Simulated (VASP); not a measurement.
# YMnI5 (P4/mmm) in VASP: notebook, part 2 of 2

VASP 6.6.1.

### Step 3. Relaxation of cell and atoms, PBE, collinear spin, ferromagnetic start

This run uses another cell than the first one, of 34.00 Å³/atom.

The input, INCAR:

```
SYSTEM = YMnI5
PREC = Accurate
ENCUT = 600
EDIFF = 1E-7
ISMEAR = 0
SIGMA = 0.1
LREAL = .FALSE.
LASPH = .TRUE.
NELM = 150
ALGO = Normal
ISIF = 3
LWAVE = .FALSE.
LCHARG = .FALSE.
ISPIN = 2
MAGMOM = 0 4.98 0 0 0 0 0
LORBIT = 11
LMAXMIX = 4
GGA = PE
IBRION = 2
NSW = 100
EDIFFG = -0.01
KPAR = 4
```

The input, KPOINTS:

```
Automatic mesh
0
G
  8 8 4
  0 0 0
```

The input, POSCAR:

```
YMnI5
1.0
    5.1776583162      0.0000000000      0.0000000000
    0.0000000000      5.1776583162      0.0000000000
    0.0000000000      0.0000000000      8.8784967592
Y Mn I
1 1 5
Direct
    0.0000000000      0.0000000000      0.0000000000
    0.0000000000      0.0000000000      0.5000000000
    0.5000000000      0.5000000000      0.0000000000
    0.5000000000      0.0000000000      0.7076334794
    0.0000000000      0.5000000000      0.7076334794
    0.5000000000      0.0000000000      0.2923665206
    0.0000000000      0.5000000000      0.2923665206
```

Potentials or basis: VASP PAW PBE potentials, release 64 (Y_sv, Mn_pv, I).

Launch:

```bash
$ cat potpaw_PBE.64/Y_sv/POTCAR potpaw_PBE.64/Mn_pv/POTCAR potpaw_PBE.64/I/POTCAR > POTCAR
$ mpirun -np 4 vasp_std > vasp.out
```

OUTCAR:

```text
SYSTEM = YMnI5
   PREC = Accurate
   ENCUT = 600
   EDIFF = 1E-7
   ISMEAR = 0
   LREAL = .FALSE.
   LASPH = .TRUE.
   NELM = 150
   ISIF = 3
   ISPIN = 2
   LORBIT = 11
   GGA = PE
   IBRION = 2
   NSW = 100
   EDIFFG = -0.01

 ion  position               nearest neighbor table
   1  0.000  0.000  0.000-   3 3.66   3 3.66   3 3.66   3 3.66   7 3.67   4 3.67   5 3.67   7 3.67
                             5 3.67   4 3.67   6 3.67   6 3.67
   2  0.000  0.000  0.500-   4 3.18   5 3.18   6 3.18   7 3.18   5 3.18   7 3.18   4 3.18   6 3.18

   3  0.500  0.500  0.000-   1 3.66   1 3.66   1 3.66   1 3.66
   4  0.500  0.000  0.708-   2 3.18   2 3.18   1 3.67   1 3.67
   5  0.000  0.500  0.708-   2 3.18   2 3.18   1 3.67   1 3.67
   6  0.500  0.000  0.292-   2 3.18   2 3.18   1 3.67   1 3.67
   7  0.000  0.500  0.292-   2 3.18   2 3.18   1 3.67   1 3.67

  LATTYP: Found a simple tetragonal cell.
 ALAT       =     5.1776583162
 C/A-ratio  =     1.7147706969

  Lattice vectors:

 A1 = (   5.1776583162,   0.0000000000,   0.0000000000)
 A2 = (   0.0000000000,   5.1776583162,   0.0000000000)
 A3 = (   0.0000000000,   0.0000000000,   8.8784967592)

Analysis of symmetry for initial positions (statically):
=====================================================================
 Subroutine PRICEL returns:
 Original cell was already a primitive cell.

 Routine SETGRP: Setting up the symmetry group for a
 simple tetragonal supercell.

 Subroutine GETGRP returns: Found 16 space group operations
 (whereof 16 operations were pure point group operations)
 out of a pool of 16 trial point group operations.

The static configuration has the point symmetry D_4h.

Analysis of symmetry for dynamics (positions and initial velocities):
=====================================================================
 Subroutine PRICEL returns:
 Original cell was already a primitive cell.

 Routine SETGRP: Setting up the symmetry group for a
 simple tetragonal supercell.

 Subroutine GETGRP returns: Found 16 space group operations
 (whereof 16 operations were pure point group operations)
 out of a pool of 16 trial point group operations.

The dynamic configuration has the point symmetry D_4h.

Analysis of structural, dynamic, and magnetic symmetry:
=====================================================================
 Subroutine PRICEL returns:
 Original cell was already a primitive cell.

 Routine SETGRP: Setting up the symmetry group for a
 simple tetragonal supercell.

 Subroutine GETGRP returns: Found 16 space group operations
 (whereof 16 operations were pure point group operations)
 out of a pool of 16 trial point group operations.

The overall configuration has the point symmetry D_4h.

 Subroutine INISYM returns: Found 16 space group operations
 (whereof 16 operations are pure point group operations),
 and found     1 'primitive' translations

----------------------------------------------------------------------------------------

                                     Primitive cell

[... 93 lines left out ...]
   ICHARG =      2    charge: 1-file 2-atom 10-const
   ISPIN  =      2    spin polarized calculation?
   LNONCOLLINEAR =      F non collinear calculations
   LSORBIT =      F    spin-orbit coupling
   LASPH  =      T    aspherical Exc in radial PAW
   ENCUT  =  600.0 eV  44.10 Ry    6.64 a.u.  10.34 10.34 17.73*2*pi/ulx,y,z
   NELM   =    150;   NELMIN=  2; NELMDL= -5     # of ELM steps
   EDIFF  = 0.1E-06   stopping-criterion for ELM
   LREAL  =      F    real-space projection
   EDIFFG = -.1E-01   stopping-criterion for IOM
   NSW    =    100    number of steps for IOM
   IBRION =      2    ionic relax: 0-MD 1-quasi-New 2-CG
   NFREE  =      1    steps in history (QN), initial steepest desc. (CG)
   ISIF   =      3    stress and relaxation
   ISYM   =      2    0-nonsym 1-usesym 2-fastsym
   POTIM  = 0.5000    time-step for ionic-motion
   TEBEG  =    0.0;   TEEND  =   0.0 temperature during run
   PSTRESS=    0.0 pullay stress
   NELECT =      59.0000    total number of electrons
   NUPDOWN=      -1.0000    fix difference up-down
   EMIN   =  10.00;   EMAX   =-10.00  energy-range for DOS
   EFERMI =   0.00;   METHOD = LEGACY
   ISMEAR =     0;   SIGMA  =   0.10  broadening in eV -4-tet -1-fermi 0-gaus
   EFERMI_NEDOS =   21; number of points for ismear=-14 and -15
   IALGO  =     38    algorithm
   IMIX   =      4    mixing-type and parameters
     AMIX     =   0.40;   BMIX     =  1.00
     AMIX_MAG =   1.60;   BMIX_MAG =  1.00
  volume/ion in A,a.u.               =      34.00       229.46
  Fermi-wavevector in a.u.,A,eV,Ry     =   1.028387  1.943370 14.389259  1.057581
  Thomas-Fermi vector in A             =   2.162381
   LORBIT       =     11    0 simple, 1 ext, 2 COOP (PROOUT), +10 PAW based schemes
   GGA     = PE    functional components
   LHFCALC =     F    Hartree Fock is set to
   AEXX    =    0.0000 exact exchange contribution
   IVDW    =     0    specifies the selected vdW correction
   LEPSILON=     F    determine dielectric tensor
   LRPA    =     F    only Hartree local field effects (RPA)
 conjugate gradient relaxation of ions
 spin polarized calculation
 Gauss-broadening in eV      SIGMA  =   0.10
  energy-cutoff  :      600.00
  volume of cell :      238.02
 maximum number of plane-waves:      7988
 NGX is ok and might be reduce to    42

--------------------------------------- Ionic step        1  -------------------------------------------

 number of electron      58.9999981 magnetization       5.0661766

 Free energy of the ion-electron system (eV)
  ---------------------------------------------------
  ext. energy  EPLUGINS =         0.00000000
  ---------------------------------------------------
  free energy    TOTEN  =       -24.59946806 eV

  energy without entropy =      -24.59061396  energy(sigma->0) =      -24.59504101

------------------------ aborting loop because EDIFF is reached ----------------------------------------

  FORCE on cell =-STRESS in cart. coord.  units (eV):
  Direction    XX          YY          ZZ          XY          YZ          ZX
  --------------------------------------------------------------------------------------
  -------------------------------------------------------------------------------------
  Total       -0.1507365     -0.1507365     -0.6283233      0.0000000     -0.0000000     -0.0000000
  in kB       -1.0146652     -1.0146652     -4.2294856      0.0000000     -0.0000000     -0.0000000
  external PRESSURE =      -2.0862720 kB  Pullay stress =       0.0000000 kB
[... 151 lines left out ...]
--------------------------------------- Ionic step        5  -------------------------------------------

 number of electron      58.9999984 magnetization       5.0575141

 Free energy of the ion-electron system (eV)
  ---------------------------------------------------
  ext. energy  EPLUGINS =         0.00000000
  ---------------------------------------------------
  free energy    TOTEN  =       -24.60208776 eV

  energy without entropy =      -24.59328545  energy(sigma->0) =      -24.59768660

 E-fermi :   4.8697     XC(G=0):  -8.9819

 val. band max:        4.8672267482   @ k =   0.3750   0.3750   0.5000
 cond. band min:       4.8930549824   @ k =   0.1250   0.0000   0.0000
 fundamental gap:      0.0258282342
 Fermi energy:         4.8697026788

 spin component 1

 k-point     1 :       0.0000    0.0000    0.0000
  band No.  band energies     occupation
      1     -46.3952      1.00000
      2     -46.3736      1.00000
      3     -46.3736      1.00000
      4     -40.5244      1.00000
      5     -20.3626      1.00000
      6     -20.3618      1.00000
[... 949 lines left out ...]
     36       6.2610      0.00000
     37       6.6796      0.00000

 [... further k-points ...]

 spin component 2

 k-point     1 :       0.0000    0.0000    0.0000
  band No.  band energies     occupation
      1     -41.7580      1.00000
      2     -41.7282      1.00000
      3     -41.7282      1.00000
      4     -40.4825      1.00000
      5     -20.3114      1.00000
      6     -20.3114      1.00000
[... 985 lines left out ...]
  FREE ENERGIE OF THE ION-ELECTRON SYSTEM (eV)
  ---------------------------------------------------
  free  energy   TOTEN  =       -24.6020877598 eV

  energy  without entropy=      -24.5932854493  energy(sigma->0) =      -24.59768660

 reached required accuracy - stopping structural energy minimisation

 total charge

# of ion       s       p       d       f       tot
--------------------------------------------------
    1        2.116   6.051   0.627   0.016   8.810
    2        0.175   6.078   4.918   0.000  11.171
    3        1.520   2.767   0.019   0.000   4.307
    4        1.523   2.753   0.021   0.000   4.296
    5        1.523   2.753   0.021   0.000   4.296
    6        1.523   2.753   0.021   0.000   4.296
    7        1.523   2.753   0.021   0.000   4.296
--------------------------------------------------
tot          9.903  25.909   5.647   0.016  41.474

 magnetization (x)

# of ion       s       p       d       f       tot
--------------------------------------------------
    1        0.014   0.009   0.063   0.001   0.087
    2        0.045   0.018   4.294   0.000   4.356
    3        0.001   0.018   0.001   0.000   0.020
    4        0.005   0.030   0.002   0.000   0.037
    5        0.005   0.030   0.002   0.000   0.037
    6        0.005   0.030   0.002   0.000   0.037
    7        0.005   0.030   0.002   0.000   0.037
--------------------------------------------------
tot          0.080   0.167   4.365   0.001   4.613
```

It took 29 min on 4 MPI ranks of Intel Xeon Platinum 8259CL at 2.50GHz (Skylake/Cascade Lake), shared host; peak memory 1 GiB.

Results:

```yaml
Free_energy: -24.6021 eV
Relaxed_volume: 33.77 Å³/atom
Relaxed_cell: a = 5.178 Å, b = 5.178 Å, c = 8.816 Å, α = 90.00°, β = 90.00°, γ = 90.00°
Space_group_after_relaxing_to_0.1_Å: P4/mmm (No. 123)
Energy_gained_by_relaxing: 0.4 meV/atom
Ionic_steps: 5
Pressure_after_relaxing: 0.0 GPa
Largest_force_after_relaxing: 0.007 eV/Å
Net_moment: 5.06 μB per cell
Site_moments: Y +0.09; Mn +4.36; I +0.02, +0.04 (each value once) μB
Valence_electrons_inside_the_program's_atomic_spheres: Y 8.81; Mn 11.17; I 4.31, 4.30 (each value once)
```

Forces on the atoms (eV/Å):
```
Y    0.000  0.000  0.000
Mn   0.000  0.000  0.000
I    0.000  0.000  0.000
I    0.000  0.000 -0.007
I    0.000  0.000 -0.007
I    0.000  0.000  0.007
I    0.000  0.000  0.007
```

Step by step:
| step | energy change (eV) | largest force (eV/Å) | pressure (GPa) | volume (Å³) |
| --- | --- | --- | --- | --- |
| 1 | 0.0000 | 0.0424 | -0.21 | 238.02 |
| 2 | -0.0021 | 0.0293 | -0.01 | 236.49 |
| 3 | -0.0023 | 0.0246 | 0.06 | 235.95 |
| 4 | -0.0026 | 0.0139 | 0.02 | 236.22 |
| 5 | -0.0026 | 0.0073 | 0.00 | 236.39 |

Final structure:
```
CELL_PARAMETERS angstrom
5.17825 0.00000 0.00000
0.00000 5.17825 0.00000
0.00000 0.00000 8.81571
ATOMIC_POSITIONS crystal
Y 0.00000 0.00000 0.00000
Mn 0.00000 0.00000 0.50000
I 0.50000 0.50000 0.00000
I 0.50000 0.00000 0.70704
I 0.00000 0.50000 0.70704
I 0.50000 0.00000 0.29296
I 0.00000 0.50000 0.29296
```

Caveat: spin-orbit coupling is left out, which moves the levels of the heavy elements; semilocal functionals often make such compounds metallic where correlation or magnetic order opens a gap, which also shifts bond lengths.
